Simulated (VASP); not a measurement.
Runs of VASP 6.6.1 on MoS2. The structure is that of space group R3m (No. 160), or close to it. The cells are those of the table. 

```tsv
cell	gap on the mesh (eV)	pressure (GPa)	largest force (eV/Å)
a = 7.111 Å, angles 26.3°, 3 atoms	(b)	-19.7	3.22
a = 7.099 Å, angles 25.7°, 3 atoms	0.86	-16.3	3.04
a = 6.708 Å, angles 28.6°, 3 atoms	(a)	-18.3	2.30
a = 7.123 Å, angles 26.9°, 3 atoms	0.95	-22.0	3.36
```

Alike in all rows: task single point; level PBE+D3(BJ); potentials or basis VASP PAW PBE potentials, release 64 (Mo_sv, S); no spin polarisation; k mesh 12 × 12 × 12; cutoff (eV) 520; smearing gaussian 0.05 eV.

Question: Fill in the values left out.

Answer: (a) 0.94; (b) 0.91.

Caveats: forces of over 1 eV/Å act on the atoms, so gaps and moduli don't describe the material at rest; the stress differs along the axes, from -32 to -14 GPa (at least some runs); the stress differs along the axes, from -32 to -9 GPa (at least some runs); the stress differs along the axes, from -22 to -17 GPa (at least some runs); the stress differs along the axes, from -31 to -17 GPa (at least some runs).

A k mesh can miss the band edges, and the runs leave out spin-orbit coupling on Mo.

Timing: 4 timed runs behind this (PBE+D3(BJ) single point; inputs of 3 atoms) needed 5.2 to 7.2 min of wall time each, on one MPI rank of Intel Xeon 6975P-C (Granite Rapids). Launch command: `mpirun -np 1 vasp_std > vasp.out`. The hosts were shared with other jobs, which can slow a run.
